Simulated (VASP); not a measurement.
# N2 in VASP: single point with PBE

Aim: the single point of N2 with PBE.

All numbers are computed with VASP 6.6.1; they aren't measurements. Logs are shortened: lines on timing, memory, paths and dates and some standing lists are left out, and cuts for length are marked.

**1. The cell of the first run**

The cell holds a molecule in a box, 2 atoms: a = 12.000 Å, b = 12.600 Å, c = 13.200 Å, α = 90.00°, β = 90.00°, γ = 90.00°.

**2. Single point, PBE**

INCAR

```
PREC = Accurate
ENCUT = 520
EDIFF = 1E-6
ISMEAR = 0
SIGMA = 0.05
LREAL = False
LASPH = True
NELM = 120
ALGO = Normal
ISIF = 2
LWAVE = False
LCHARG = True
GGA = PE
LELF = True
LVHAR = True
NBANDS = 12
GGA_COMPAT = False
NELMDL = -8
```

KPOINTS

```
regular mesh
0
Gamma
  1 1 1
```

POSCAR

```
N
1.0
   12.0000000000      0.0000000000      0.0000000000
    0.0000000000     12.6000000000      0.0000000000
    0.0000000000      0.0000000000     13.2000000000
N
2
Direct
    0.5000000000      0.5000000000      0.5417478127
    0.5000000000      0.5000000000      0.4582521873
```

Potentials or basis: VASP PAW PBE potentials, release 64 (N).

Command:

```
$ cat potpaw_PBE.64/N/POTCAR > POTCAR
$ mpirun -np 1 vasp_gam > vasp.out
```

OUTCAR:

```text
PREC = Accurate
   ENCUT = 520
   EDIFF = 1E-6
   ISMEAR = 0
   LREAL = False
   LASPH = True
   NELM = 120
   ISIF = 2
   GGA = PE
   NELMDL = -8

 ion  position               nearest neighbor table
   1  0.500  0.500  0.542-   2 1.10
   2  0.500  0.500  0.458-   1 1.10

  LATTYP: Found a simple orthorhombic cell.
 ALAT       =    12.0000000000
 B/A-ratio  =     1.0500000000
 C/A-ratio  =     1.1000000000

  Lattice vectors:

 A1 = (  12.0000000000,   0.0000000000,   0.0000000000)
 A2 = (   0.0000000000,  12.6000000000,   0.0000000000)
 A3 = (   0.0000000000,   0.0000000000,  13.2000000000)

Analysis of symmetry for initial positions (statically):
=====================================================================
 Subroutine PRICEL returns:
 Original cell was already a primitive cell.

 Routine SETGRP: Setting up the symmetry group for a
 simple orthorhombic supercell.

 Subroutine GETGRP returns: Found  8 space group operations
 (whereof  8 operations were pure point group operations)
 out of a pool of  8 trial point group operations.

The static configuration has the point symmetry D_2h.

Analysis of symmetry for dynamics (positions and initial velocities):
=====================================================================
 Subroutine PRICEL returns:
 Original cell was already a primitive cell.

 Routine SETGRP: Setting up the symmetry group for a
 simple orthorhombic supercell.

 Subroutine GETGRP returns: Found  8 space group operations
 (whereof  8 operations were pure point group operations)
 out of a pool of  8 trial point group operations.

The dynamic configuration has the point symmetry D_2h.

 Subroutine INISYM returns: Found  8 space group operations
 (whereof  8 operations are pure point group operations),
 and found     1 'primitive' translations

----------------------------------------------------------------------------------------

                                     Primitive cell

  volume of cell :    1995.8400

  direct lattice vectors                    reciprocal lattice vectors
    12.000000000  0.000000000  0.000000000     0.083333333  0.000000000  0.000000000
     0.000000000 12.600000000  0.000000000     0.000000000  0.079365079  0.000000000
     0.000000000  0.000000000 13.200000000     0.000000000  0.000000000  0.075757576

  length of vectors
[... 56 lines left out ...]
   ENCUT  =  520.0 eV  38.22 Ry    6.18 a.u.  22.31 23.43 24.54*2*pi/ulx,y,z
   NELM   =    120;   NELMIN=  2; NELMDL= -8     # of ELM steps
   EDIFF  = 0.1E-05   stopping-criterion for ELM
   LREAL  =      F    real-space projection
   EDIFFG = 0.1E-04   stopping-criterion for IOM
   NSW    =      0    number of steps for IOM
   IBRION =     -1    ionic relax: 0-MD 1-quasi-New 2-CG
   NFREE  =      0    steps in history (QN), initial steepest desc. (CG)
   ISIF   =      2    stress and relaxation
   ISYM   =      2    0-nonsym 1-usesym 2-fastsym
   POTIM  = 0.5000    time-step for ionic-motion
   TEBEG  =    0.0;   TEEND  =   0.0 temperature during run
   PSTRESS=    0.0 pullay stress
   NELECT =      10.0000    total number of electrons
   NUPDOWN=      -1.0000    fix difference up-down
   EMIN   =  10.00;   EMAX   =-10.00  energy-range for DOS
   EFERMI =   0.00;   METHOD = LEGACY
   ISMEAR =     0;   SIGMA  =   0.05  broadening in eV -4-tet -1-fermi 0-gaus
   EFERMI_NEDOS =   21; number of points for ismear=-14 and -15
   IALGO  =     38    algorithm
   IMIX   =      4    mixing-type and parameters
     AMIX     =   0.40;   BMIX     =  1.00
     AMIX_MAG =   1.60;   BMIX_MAG =  1.00
  volume/ion in A,a.u.               =     997.92      6734.30
  Fermi-wavevector in a.u.,A,eV,Ry     =   0.280134  0.529377  1.067720  0.078475
  Thomas-Fermi vector in A             =   1.128592
   LORBIT       =      0    0 simple, 1 ext, 2 COOP (PROOUT), +10 PAW based schemes
   GGA     = PE    functional components
   LHFCALC =     F    Hartree Fock is set to
   AEXX    =    0.0000 exact exchange contribution
   IVDW    =     0    specifies the selected vdW correction
   LEPSILON=     F    determine dielectric tensor
   LRPA    =     F    only Hartree local field effects (RPA)
 non-spin polarized calculation
 Gauss-broadening in eV      SIGMA  =   0.05
  energy-cutoff  :      520.00
  volume of cell :     1995.84
 maximum number of plane-waves:     26892
 NGX is ok and might be reduce to    90

 number of electron      10.0000000 magnetization

 number of electron       9.9999999 magnetization

 Free energy of the ion-electron system (eV)
  ---------------------------------------------------
  ext. energy  EPLUGINS =         0.00000000
  ---------------------------------------------------
  free energy    TOTEN  =       -16.64246623 eV

  energy without entropy =      -16.64246623  energy(sigma->0) =      -16.64246623

 E-fermi :  -9.8316     XC(G=0):  -0.3242

 val. band max:      -10.1468348808   @ k =   0.0000   0.0000   0.0000
 cond. band min:      -1.9477604950   @ k =   0.0000   0.0000   0.0000
 fundamental gap:      8.1990743858
 Fermi energy:        -9.8315512327

 k-point     1 :       0.0000    0.0000    0.0000
  band No.  band energies     occupation
      1     -28.3013      2.00000
      2     -13.4132      2.00000
      3     -11.5687      2.00000
      4     -11.5687      2.00000
      5     -10.1468      2.00000
      6      -1.9478      0.00000
      7      -1.9477      0.00000
      8      -0.1569      0.00000
      9       0.6592      0.00000
     10       0.6881      0.00000
     11       0.7291      0.00000
     12       0.9018      0.00000

------------------------ aborting loop because EDIFF is reached ----------------------------------------

  FORCE on cell =-STRESS in cart. coord.  units (eV):
  Direction    XX          YY          ZZ          XY          YZ          ZX
  --------------------------------------------------------------------------------------
  -------------------------------------------------------------------------------------
  Total       -0.0570431     -0.0563198      1.8323222     -0.0000000      0.0000000      0.0000000
  in kB       -0.0457918     -0.0452112      1.4709120     -0.0000000      0.0000000      0.0000000
  external PRESSURE =       0.4599697 kB  Pullay stress =       0.0000000 kB

 VOLUME and BASIS-vectors are now :
 -----------------------------------------------------------------------------
  energy-cutoff  :      520.00
  volume of cell :     1995.84
      direct lattice vectors                 reciprocal lattice vectors
    12.000000000  0.000000000  0.000000000     0.083333333  0.000000000  0.000000000
     0.000000000 12.600000000  0.000000000     0.000000000  0.079365079  0.000000000
     0.000000000  0.000000000 13.200000000     0.000000000  0.000000000  0.075757576

 POSITION                                       TOTAL-FORCE (eV/Angst)
 -----------------------------------------------------------------------------------
      6.00000      6.30000      7.15107         0.000000      0.000000      1.740479
      6.00000      6.30000      6.04893         0.000000      0.000000     -1.740479
 -----------------------------------------------------------------------------------
    total drift:                                0.000000      0.000000      0.000000

  FREE ENERGIE OF THE ION-ELECTRON SYSTEM (eV)
  ---------------------------------------------------
  free  energy   TOTEN  =       -16.6424662315 eV

  energy  without entropy=      -16.6424662315  energy(sigma->0) =      -16.64246623
```

OSZICAR:

```text
N       E                     dE             d eps       ncg     rms          rms(c)
DAV:   1     0.122617027798E+03    0.12262E+03   -0.17526E+03    24   0.404E+02
DAV:   2     0.428402706665E+02   -0.79777E+02   -0.77732E+02    44   0.518E+01
DAV:   3    -0.122033162645E+02   -0.55044E+02   -0.54918E+02    40   0.756E+01
[... 15 lines left out ...]
DAV:  19    -0.166424377348E+02   -0.46221E-04   -0.24350E-06    24   0.825E-03    0.143E-03
DAV:  20    -0.166424511935E+02   -0.13459E-04   -0.15330E-07    24   0.261E-03    0.116E-03
DAV:  21    -0.166424614061E+02   -0.10213E-04   -0.18613E-07    24   0.167E-03    0.634E-04
DAV:  22    -0.166424654495E+02   -0.40434E-05   -0.85686E-08    32   0.117E-03    0.568E-04
DAV:  23    -0.166424662315E+02   -0.78206E-06   -0.58242E-09    24   0.398E-04
   1 F= -.16642466E+02 E0= -.16642466E+02  d E =-.152121E-18
```

Run time: 99 s. Hardware: 1 thread of Intel Xeon 8481C, shared host; peak memory 1.2 GiB.

What came out:

```yaml
Free_energy: -16.6425 eV
Largest_force: 1.740 eV/Å
Gap_between_the_frontier_levels: 8.20 eV
```

Forces in eV/Å, atoms in the order of the input:
```
N    0.000  0.000  1.740
N    0.000  0.000 -1.740
```

Caveat: the standard files for N, O and F lose accuracy on very short bonds.
